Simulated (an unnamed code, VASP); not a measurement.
**Two plane-wave programs on CuSi16**

Contents of INCAR:

```
SYSTEM = CuSi16
ALGO = Normal ; EDIFF = 1E-7
EDIFFG = -0.03 ; ENCUT = 520
GGA = PE ; IBRION = 2
ISIF = 2 ; ISMEAR = 0
ISPIN = 2 ; KPAR = 2
LASPH = .True. ; LCHARG = .False.
LMAXMIX = 4 ; LORBIT = 11
LREAL = Auto ; LWAVE = .False.
MAGMOM = 0 0 0 0 0 0 0 0 0 0 0 0 0 0 0 0 1 ; NELM = 150
NSW = 80 ; PREC = Accurate
SIGMA = 0.02
```

File KPOINTS:

```
k-points
0
Gamma
  2 2 2
  0 0 0
```

Contents of POSCAR:

```
CuSi16
1.0
    0.0000000000      5.4300000000      5.4300000000
    5.4300000000      0.0000000000      5.4300000000
    5.4300000000      5.4300000000      0.0000000000
Si Cu
16 1
Direct
    0.0000000000      0.0000000000      0.0000000000
    0.1250000000      0.1250000000      0.1250000000
    0.0000000000      0.0000000000      0.5000000000
    0.1250000000      0.1250000000      0.6250000000
    0.0000000000      0.5000000000      0.0000000000
    0.1250000000      0.6250000000      0.1250000000
    0.0000000000      0.5000000000      0.5000000000
    0.1250000000      0.6250000000      0.6250000000
    0.5000000000      0.0000000000      0.0000000000
    0.6250000000      0.1250000000      0.1250000000
    0.5000000000      0.0000000000      0.5000000000
    0.6250000000      0.1250000000      0.6250000000
    0.5000000000      0.5000000000      0.0000000000
    0.6250000000      0.6250000000      0.1250000000
    0.5000000000      0.5000000000      0.5000000000
    0.6250000000      0.6250000000      0.6250000000
    0.3790167200      0.3659411100      0.3755969400
```

Input for the unnamed code:

```yaml
crystal:
  lattice:
    - [0.0, 5.43, 5.43]
    - [5.43, 0.0, 5.43]
    - [5.43, 5.43, 0.0]
  atoms:
    - { symbol: Si, position: [0.0, 0.0, 0.0] }
    - { symbol: Si, position: [0.125, 0.125, 0.125] }
    - { symbol: Si, position: [0.0, 0.0, 0.5] }
    - { symbol: Si, position: [0.125, 0.125, 0.625] }
    - { symbol: Si, position: [0.0, 0.5, 0.0] }
    - { symbol: Si, position: [0.125, 0.625, 0.125] }
    - { symbol: Si, position: [0.0, 0.5, 0.5] }
    - { symbol: Si, position: [0.125, 0.625, 0.625] }
    - { symbol: Si, position: [0.5, 0.0, 0.0] }
    - { symbol: Si, position: [0.625, 0.125, 0.125] }
    - { symbol: Si, position: [0.5, 0.0, 0.5] }
    - { symbol: Si, position: [0.625, 0.125, 0.625] }
    - { symbol: Si, position: [0.5, 0.5, 0.0] }
    - { symbol: Si, position: [0.625, 0.625, 0.125] }
    - { symbol: Si, position: [0.5, 0.5, 0.5] }
    - { symbol: Si, position: [0.625, 0.625, 0.625] }
    - { symbol: Cu, position: [0.37901672, 0.36594111, 0.37559694], spin: 1.0 }
magnetization:
  spin_polarized: true
basis:
  ecutwfc: 420.0
kpoints:
  mp_grid: { grid: [2, 2, 2] }
hamiltonian:
  xc: pbe
  pseudopotentials: { kind: paw, paw: { folder: soft_1 } }
scf:
  occupations: { method: gaussian, width: 0.02 }
  lower_state_search: "off"
relax:
  f_tol: 0.03
  max_steps: 60
  adjacent_minimum: "off"
```

Alike in both runs: task relaxation of the atoms; functional PBE; k mesh 2 × 2 × 2; occupations gaussian, width 0.02 eV; collinear spin.

|  | VASP | unnamed code |
| --- | --- | --- |
| version | VASP 6.6.1 | unnamed code |
| potentials or method | VASP PAW PBE potentials, release 64 (Si, Cu) | scalar-relativistic, plane waves, PAW |
| plane-wave cutoff (eV) | 520 | 420 |
| valence electrons in the cell | 75 | 83 |

|  | VASP | unnamed code | unnamed code less VASP |
| --- | --- | --- | --- |
| net moment per atom (μB) | 0.02 | 0.01 | -0.001 |
| size of the moment on the site where the two differ most (μB) | 0.04 | 0.02 | -0.012 |

Site moments also hang on the region over which each program counts them. VASP's potentials hold 75 valence electrons a cell and the unnamed code's 83, so a difference there can come from the potentials and not from the codes.

The k mesh is coarse, so the values compare programs but aren't converged.

Run times:

|  | unnamed code | VASP |
| --- | --- | --- |
| wall time | 46 s | not given |
| run on | 2 threads | 4 cores (one MPI rank each) |
| processor | Arm Neoverse V2 | Intel Xeon 6975P-C (Granite Rapids) |
| launch command | `dft run input.yaml --threads 2 --pin off --max-ram 5120MiB --backend cpu --events-out ev --progress --plain --runs-dir out` | `mpirun -np 4 vasp_std > vasp.out` |

Each run was timed once on a host shared with other jobs, which can slow it. The unnamed code's time covers its whole relaxation, of 6 steps. The unnamed code was a development build. These times show the scale of the cost.
